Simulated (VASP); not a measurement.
# MoS2 in VASP: single point with PBEsol+D4

Aim: the single point of MoS2 with PBEsol+D4.

Everything below comes from runs of VASP 6.6.1. Logs are shortened: lines on timing, memory, paths and dates and some standing lists are left out, and cuts for length are marked.

**1. The cell of the first run**

The cell holds a slab with vacuum, 9 atoms: a = 5.413 Å, b = 5.413 Å, c = 26.653 Å, α = 90.00°, β = 90.00°, γ = 120.00°.

**2. Single point, PBEsol+D4**

Contents of INCAR:

```
SYSTEM = MoS2
  PREC = Accurate
  ENCUT = 400
  EDIFF = 1E-6
  ISMEAR = 0
  SIGMA = 0.04
  LREAL = .FALSE.
  LASPH = .TRUE.
  NELM = 120
  ALGO = Normal
  ISIF = 2
  LWAVE = .FALSE.
  LCHARG = .TRUE.
  LDIPOL = .TRUE.
  IDIPOL = 3
  DIPOL = 0.5 0.5 0.649
  GGA = PS
  IVDW = 13
  LELF = .TRUE.
  LVHAR = .TRUE.
  LVACPOTAV = .TRUE.
  NBANDS = 49
  GGA_COMPAT = .FALSE.
  NELMDL = -8
```

Contents of KPOINTS:

```
regular mesh
0
G
  12 12 1
  0 0 0
```

Contents of POSCAR:

```
MoS2
1.0
    0.0000000284      5.4129525108      0.0000000000
   -4.6877543980     -2.7064762308      0.0000000000
    0.0000000000      0.0000000000     26.6529741785
S Mo
6 3
Direct
    0.5000000000      0.5000000000      0.5869894006
    0.1666666667      0.8333333333      0.5855320070
    0.8333333333      0.1666666667      0.5939286040
    0.5000000000      0.5000000000      0.7086465473
    0.1666666667      0.8333333333      0.7077071311
    0.8333333333      0.1666666667      0.7089594447
    0.8301538427      0.8321244389      0.6502938700
    0.5019705962      0.1698461573      0.6502938700
    0.1678755611      0.4980294038      0.6502938700
```

Potentials or basis: VASP PAW PBE potentials, release 64 (S, Mo_sv).

Run with:

```sh
$ cat potpaw_PBE.64/S/POTCAR potpaw_PBE.64/Mo_sv/POTCAR > POTCAR
$ mpirun -np 1 vasp_std > vasp.out
```

OUTCAR:

```text
SYSTEM = MoS2
   PREC = Accurate
   ENCUT = 400
   EDIFF = 1E-6
   ISMEAR = 0
   LREAL = .FALSE.
   LASPH = .TRUE.
   NELM = 120
   ISIF = 2
   GGA = PS
   IVDW = 13
   NELMDL = -8

 ion  position               nearest neighbor table
   1  0.500  0.500  0.587-   8 2.46   7 2.46   9 2.46
   2  0.167  0.833  0.586-   9 2.51   8 2.51   7 2.51
   3  0.833  0.167  0.594-   8 2.35   9 2.35   7 2.35
   4  0.500  0.500  0.709-   8 2.37   7 2.37   9 2.37
   5  0.167  0.833  0.708-   9 2.38   8 2.38   7 2.38
   6  0.833  0.167  0.709-   8 2.39   9 2.39   7 2.39
   7  0.830  0.832  0.650-   3 2.35   4 2.37   5 2.38   6 2.39   1 2.46   2 2.51   8 3.10   9 3.10
                             9 3.12   8 3.12   9 3.15   8 3.15
   8  0.502  0.170  0.650-   3 2.35   4 2.37   5 2.38   6 2.39   1 2.46   2 2.51   7 3.10   9 3.10
                             7 3.12   9 3.12   9 3.15   7 3.15
   9  0.168  0.498  0.650-   3 2.35   4 2.37   5 2.38   6 2.39   1 2.46   2 2.51   8 3.10   7 3.10
                             7 3.12   8 3.12   8 3.15   7 3.15

  LATTYP: Found a hexagonal cell.
 ALAT       =     5.4129525108
 C/A-ratio  =     4.9239253670

  Lattice vectors:

 A1 = (   0.0000000284,   5.4129525108,   0.0000000000)
 A2 = (  -4.6877543980,  -2.7064762308,   0.0000000000)
 A3 = (   0.0000000000,   0.0000000000,  26.6529741785)

Analysis of symmetry for initial positions (statically):
=====================================================================
 Subroutine PRICEL returns:
 Original cell was already a primitive cell.

 Routine SETGRP: Setting up the symmetry group for a
 hexagonal supercell.

 Subroutine GETGRP returns: Found  3 space group operations
 (whereof  1 operations were pure point group operations)
 out of a pool of 24 trial point group operations.

The static configuration has the point symmetry C_1 .
 The point group associated with its full space group is C_3 .

Analysis of symmetry for dynamics (positions and initial velocities):
=====================================================================
 Subroutine PRICEL returns:
 Original cell was already a primitive cell.

 Routine SETGRP: Setting up the symmetry group for a
 hexagonal supercell.

 Subroutine GETGRP returns: Found  3 space group operations
 (whereof  1 operations were pure point group operations)
 out of a pool of 24 trial point group operations.

The dynamic configuration has the point symmetry C_1 .
 The point group associated with its full space group is C_3 .

 Subroutine INISYM returns: Found  3 space group operations
 (whereof  1 operations are pure point group operations),
 and found     1 'primitive' translations

----------------------------------------------------------------------------------------

                                     Primitive cell

  volume of cell :     676.3083

  direct lattice vectors                    reciprocal lattice vectors
     0.000000028  5.412952511  0.000000000    -0.106660877  0.184742061  0.000000000
    -4.687754398 -2.706476231  0.000000000    -0.213321757  0.000000001  0.000000000
     0.000000000  0.000000000 26.652974178     0.000000000  0.000000000  0.037519265

  length of vectors
     5.412952511  5.412952511 26.652974178     0.213321757  0.213321757  0.037519265

  position of ions in fractional coordinates (direct lattice)
     0.500000000  0.500000000  0.586989401
     0.166666667  0.833333333  0.585532007
     0.833333333  0.166666667  0.593928604
     0.500000000  0.500000000  0.708646547
     0.166666667  0.833333333  0.707707131
     0.833333333  0.166666667  0.708959445
     0.830153843  0.832124439  0.650293870
     0.501970596  0.169846157  0.650293870
     0.167875561  0.498029404  0.650293870

  ion indices of the primitive-cell ions
   primitive index   ion index
                 1           1
                 2           2
                 3           3
                 4           4
                 5           5
                 6           6
                 7           7
                 8           8
                 9           9

----------------------------------------------------------------------------------------

 KPOINTS: regular mesh

Automatic generation of k-mesh.
 Grid dimensions read from file:
 generate k-points for:   12   12    1

 Generating k-lattice:

  Cartesian coordinates                     Fractional coordinates (reciprocal lattice)
    -0.008888406  0.015395172  0.000000000     0.083333333  0.000000000  0.000000000
    -0.017776813  0.000000000  0.000000000    -0.000000000  0.083333333  0.000000000
     0.000000000  0.000000000  0.037519265     0.000000000  0.000000000  1.000000000

  Length of vectors
     0.017776813  0.017776813  0.037519265

  Shift w.r.t. Gamma in fractional coordinates (k-lattice)
     0.000000000  0.000000000  0.000000000

 Subroutine IBZKPT returns following result:
 ===========================================

 Found     26 irreducible k-points:

 Following reciprocal coordinates:
            Coordinates               Weight
  0.000000  0.000000  0.000000      1.000000
  0.083333  0.000000  0.000000      6.000000
  0.166667  0.000000  0.000000      6.000000
  0.250000 -0.000000  0.000000      6.000000
  0.333333  0.000000  0.000000      6.000000
  0.416667  0.000000  0.000000      6.000000
[... 16 lines left out ...]
  0.250000  0.250000  0.000000      6.000000
  0.333333  0.250000  0.000000      6.000000
 [... further k-points ...]
   k-points           NKPTS =     26   k-points in BZ     NKDIM =     26   number of bands    NBANDS=     49
   number of dos      NEDOS =    301   number of ions     NIONS =      9
   total plane-waves  NPLWV = 233280
   dimension x,y,z NGX =    36 NGY =   36 NGZ =  180
   dimension x,y,z NGXF=    72 NGYF=   72 NGZF=  360
   ions per type =               6   3
   NGX,Y,Z   is equivalent  to a cutoff of  11.06, 11.06, 11.23 a.u.
   NGXF,Y,Z  is equivalent  to a cutoff of  22.11, 22.11, 22.45 a.u.
 SYSTEM =  MoS2
   PREC   = accura    normal or accurate (medium, high low for compatibility)
   ISTART =      0    job   : 0-new  1-cont  2-samecut
   ICHARG =      2    charge: 1-file 2-atom 10-const
   ISPIN  =      1    spin polarized calculation?
   LNONCOLLINEAR =      F non collinear calculations
   LSORBIT =      F    spin-orbit coupling
   LASPH  =      T    aspherical Exc in radial PAW
   ENCUT  =  400.0 eV  29.40 Ry    5.42 a.u.   8.83  8.83 43.46*2*pi/ulx,y,z
   NELM   =    120;   NELMIN=  2; NELMDL= -8     # of ELM steps
   EDIFF  = 0.1E-05   stopping-criterion for ELM
   LREAL  =      F    real-space projection
   EDIFFG = 0.1E-04   stopping-criterion for IOM
   NSW    =      0    number of steps for IOM
   IBRION =     -1    ionic relax: 0-MD 1-quasi-New 2-CG
   NFREE  =      0    steps in history (QN), initial steepest desc. (CG)
   ISIF   =      2    stress and relaxation
   ISYM   =      2    0-nonsym 1-usesym 2-fastsym
   POTIM  = 0.5000    time-step for ionic-motion
   TEBEG  =    0.0;   TEEND  =   0.0 temperature during run
   PSTRESS=    0.0 pullay stress
   NELECT =      78.0000    total number of electrons
   NUPDOWN=      -1.0000    fix difference up-down
   EMIN   =  10.00;   EMAX   =-10.00  energy-range for DOS
   EFERMI =   0.00;   METHOD = LEGACY
   ISMEAR =     0;   SIGMA  =   0.04  broadening in eV -4-tet -1-fermi 0-gaus
   EFERMI_NEDOS =   21; number of points for ismear=-14 and -15
   IALGO  =     38    algorithm
   IMIX   =      4    mixing-type and parameters
     AMIX     =   0.40;   BMIX     =  1.00
     AMIX_MAG =   1.60;   BMIX_MAG =  1.00
  volume/ion in A,a.u.               =      75.15       507.11
  Fermi-wavevector in a.u.,A,eV,Ry     =   0.796877  1.505880  8.639882  0.635013
  Thomas-Fermi vector in A             =   1.903486
   LORBIT       =      0    0 simple, 1 ext, 2 COOP (PROOUT), +10 PAW based schemes
   GGA     = PS    functional components
   LHFCALC =     F    Hartree Fock is set to
   AEXX    =    0.0000 exact exchange contribution
   IVDW    =    13    specifies the selected vdW correction
   LEPSILON=     F    determine dielectric tensor
   LRPA    =     F    only Hartree local field effects (RPA)
 non-spin polarized calculation
 Gauss-broadening in eV      SIGMA  =   0.04
  energy-cutoff  :      400.00
  volume of cell :      676.31
 maximum number of plane-waves:     12327
   NGX = 17   NGY = 17   NGZ = 87

 dipolmoment           0.000000      0.000000     -0.002331 electrons x Angstroem

 number of electron      78.0000003 magnetization

 dipolmoment           0.000000      0.000000      0.005489 electrons x Angstroem

 Free energy of the ion-electron system (eV)
  ---------------------------------------------------
  ext. energy  EPLUGINS =         0.00000000
  ---------------------------------------------------
  free energy    TOTEN  =       -69.93837001 eV

  energy without entropy =      -69.93837001  energy(sigma->0) =      -69.93837001

 E-fermi :  -2.6010     XC(G=0):  -2.9544

 val. band max:       -2.8880072446   @ k =   0.0000   0.0000   0.0000
 cond. band min:      -1.1408866885   @ k =   0.5000  -0.0000   0.0000
 fundamental gap:      1.7471205561
 Fermi energy:        -2.6009836686

 k-point     1 :       0.0000    0.0000    0.0000
  band No.  band energies     occupation
      1     -63.5956      2.00000
      2     -63.5414      2.00000
      3     -63.5414      2.00000
      4     -37.9028      2.00000
      5     -37.8242      2.00000
      6     -37.8153      2.00000
[... 41 lines left out ...]
     48       0.5477      0.00000
     49       0.8728      0.00000

 k-point     2 :       0.0833    0.0000    0.0000
  band No.  band energies     occupation
      1     -63.5945      2.00000
      2     -63.5420      2.00000
      3     -63.5419      2.00000
      4     -37.9132      2.00000
      5     -37.8533      2.00000
      6     -37.8110      2.00000
[... 41 lines left out ...]
     48       0.4967      0.00000
     49       0.7826      0.00000

 k-point     3 :       0.1667    0.0000    0.0000
  band No.  band energies     occupation
      1     -63.5913      2.00000
      2     -63.5440      2.00000
      3     -63.5431      2.00000
      4     -37.9313      2.00000
      5     -37.8771      2.00000
      6     -37.8048      2.00000
[... 41 lines left out ...]
     48       0.3676      0.00000
     49       0.5628      0.00000

 k-point     4 :       0.2500   -0.0000    0.0000
  band No.  band energies     occupation
      1     -63.5864      2.00000
      2     -63.5475      2.00000
      3     -63.5446      2.00000
      4     -37.9488      2.00000
      5     -37.8839      2.00000
      6     -37.7954      2.00000
[... 977 lines left out ...]
     48       0.9157      0.00000
     49       1.2150      0.00000

 k-point    23 :       0.2500    0.2500    0.0000
  band No.  band energies     occupation
      1     -63.5717      2.00000
      2     -63.5542      2.00000
      3     -63.5527      2.00000
      4     -37.9284      2.00000
      5     -37.8878      2.00000
      6     -37.7692      2.00000
[... 41 lines left out ...]
     48       0.7338      0.00000
     49       1.0096      0.00000

 k-point    24 :       0.3333    0.2500    0.0000
  band No.  band energies     occupation
      1     -63.5655      2.00000
      2     -63.5590      2.00000
      3     -63.5541      2.00000
      4     -37.9208      2.00000
      5     -37.8633      2.00000
      6     -37.8048      2.00000
[... 41 lines left out ...]
     48       0.7938      0.00000
     49       1.1596      0.00000

 [... further k-points ...]

------------------------ aborting loop because EDIFF is reached ----------------------------------------

  DFT-D4 for vdW energy calculation

  Edisp (eV):   -1.53223

  FORCE on cell =-STRESS in cart. coord.  units (eV):
  Direction    XX          YY          ZZ          XY          YZ          ZX
  --------------------------------------------------------------------------------------
  -------------------------------------------------------------------------------------
  Total      -1.65338    -1.65338    -5.57517    -0.00000     0.00000    -0.00000
  in kB      -3.91687    -3.91687   -13.20761    -0.00000     0.00000    -0.00000
  external pressure =       -7.01 kB  Pullay stress =        0.00 kB

 VOLUME and BASIS-vectors are now :
 -----------------------------------------------------------------------------
  energy-cutoff  :      400.00
  volume of cell :      676.31
      direct lattice vectors                 reciprocal lattice vectors
     0.000000028  5.412952511  0.000000000    -0.106660877  0.184742061  0.000000000
    -4.687754398 -2.706476231  0.000000000    -0.213321757  0.000000001  0.000000000
     0.000000000  0.000000000 26.652974178     0.000000000  0.000000000  0.037519265

 POSITION                                       TOTAL-FORCE (eV/Angst)
 -----------------------------------------------------------------------------------
     -2.34388      1.35324     15.64501         0.000000      0.000000      1.684889
     -3.90646     -1.35324     15.60617         0.000000      0.000000      2.184306
     -0.78129      4.05971     15.82996         0.000000      0.000000     -0.630534
     -2.34388      1.35324     18.88754         0.000000      0.000000      0.088027
     -3.90646     -1.35324     18.86250         0.000000      0.000000      0.103531
     -0.78129      4.05971     18.89588         0.000000      0.000000      0.079876
     -3.90079      2.24146     17.33227         0.357436      0.538683     -1.170032
     -0.79620      2.25746     17.33227         0.287795     -0.578890     -1.170032
     -2.33464     -0.43920     17.33227        -0.645231      0.040207     -1.170032
 -----------------------------------------------------------------------------------
    total drift:                               -0.000001      0.000001      0.000395

  FREE ENERGIE OF THE ION-ELECTRON SYSTEM (eV)
  ---------------------------------------------------
  free  energy   TOTEN  =       -71.4705998898 eV

  energy  without entropy=      -71.4705998898  energy(sigma->0) =      -71.47059989

 vacuum level on the upper side and lower side of the slab         3.024         2.985
```

It took 29 min on 1 thread of Intel Xeon 8259CL, shared host; peak memory 0.82 GiB.

What came out:

```
Free energy                : -71.4706 eV
Largest force              : 2.184 eV/Å
Band gap on the k mesh     : 1.75 eV
Dispersion energy per atom : -0.170 eV
```

Forces on the atoms (eV/Å):
```
S    0.000  0.000  1.685
S    0.000  0.000  2.184
S    0.000  0.000 -0.631
S    0.000  0.000  0.088
S    0.000  0.000  0.104
S    0.000  0.000  0.080
Mo   0.357  0.539 -1.170
Mo   0.288 -0.579 -1.170
Mo  -0.645  0.040 -1.170
```

Caveat: the PAW data sets were made with another functional, which shifts forces and pressure a little.
